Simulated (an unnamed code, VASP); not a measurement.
# Two plane-wave programs on Si

INCAR

```
SYSTEM = Si
PREC     = Accurate       ! precision mode
ENCUT    = 520            ! plane-wave cutoff, eV
EDIFF    = 1E-6           ! SCF threshold, eV
ISMEAR   = 0              ! smearing method
SIGMA    = 0.05           ! smearing width, eV
LREAL    = .False.        ! projectors in reciprocal space
LASPH    = .True.         ! aspherical terms in the spheres
NELM     = 80             ! most SCF steps
ALGO     = Normal         ! electronic algorithm
ISIF     = 2              ! what is computed and relaxed
LWAVE    = .False.        ! write WAVECAR
LCHARG   = .False.        ! write CHGCAR
GGA      = CA             ! functional
NBANDS   = 11             ! bands
```

KPOINTS

```
Automatic mesh
0
Gamma
  12 12 12
  0 0 0
```

POSCAR

```
Si
1.0
    0.0000000000      2.8999828628      2.7480629224
    2.4543510375      0.0000000000      2.7480629224
    2.4543510375      2.8999828628      0.0000000000
Si
2
Direct
    0.5000000000      0.5000000000      0.5000000000
    0.7500000000      0.7500000000      0.7500000000
```

Input for the unnamed code:

```yaml
crystal:
  lattice:
    - [0.0, 2.8999828628, 2.7480629224]
    - [2.4543510375, 0.0, 2.7480629224]
    - [2.4543510375, 2.8999828628, 0.0]
  atoms:
    - { symbol: Si, position: [0.5, 0.5, 0.5] }
    - { symbol: Si, position: [0.75, 0.75, 0.75] }
basis:
  ecutwfc: 420
kpoints:
  mp_grid: { grid: [12, 12, 12] }
hamiltonian:
  xc: lda
  pseudopotentials: { kind: paw, paw: { folder: soft_1 } }
scf:
  occupations: { method: gaussian, width: 0.05 }
output:
  forces: true
  stress: true
  eigenvalues: true
  write_density: true
  write_potential: true
  elf: true
  volumetric_format: npy
```

Change from the starting cell: strain +e along x and -e along y -0.0825, strain +e along z and -e/2 along x and y +0.0175.

Alike in both runs: task single point; functional LDA; k mesh 12 × 12 × 12; occupations gaussian, width 0.05 eV; no spin polarisation.

```csv
,VASP,unnamed code
version,VASP 6.6.1,unnamed code
potentials or method,"VASP PAW LDA potentials, release 64 (Si), cutoff 520 eV","scalar-relativistic, plane waves, PAW"
valence electrons in the cell,8,8
```

```tsv
	VASP	unnamed code	unnamed code less VASP
gap on the k mesh at the Fermi level (eV)	none	none	-
pressure (GPa)	-0.2	-0.2	-0.05
traceless stress, the component that is largest in VASP (GPa)	-6.86	-6.86	-0.002
```

LDA's correlation is that of Perdew and Zunger in VASP and of Perdew and Wang (1992) in the unnamed code. A gap of «none» marks a metal or a gap that the smearing closes.

Run times:

- unnamed code: 2.8 s of wall time on 1 thread of an AMD EPYC 9R45 (Zen 5), started by `dft run input.yaml --threads 1 --pin off --max-ram 2048MiB --backend cpu --events-out ev --progress --plain --runs-dir out`.

Each time is that of a single run on a host shared with other jobs, which can slow it. A time includes anything else that the run computed. The unnamed code was a development build.
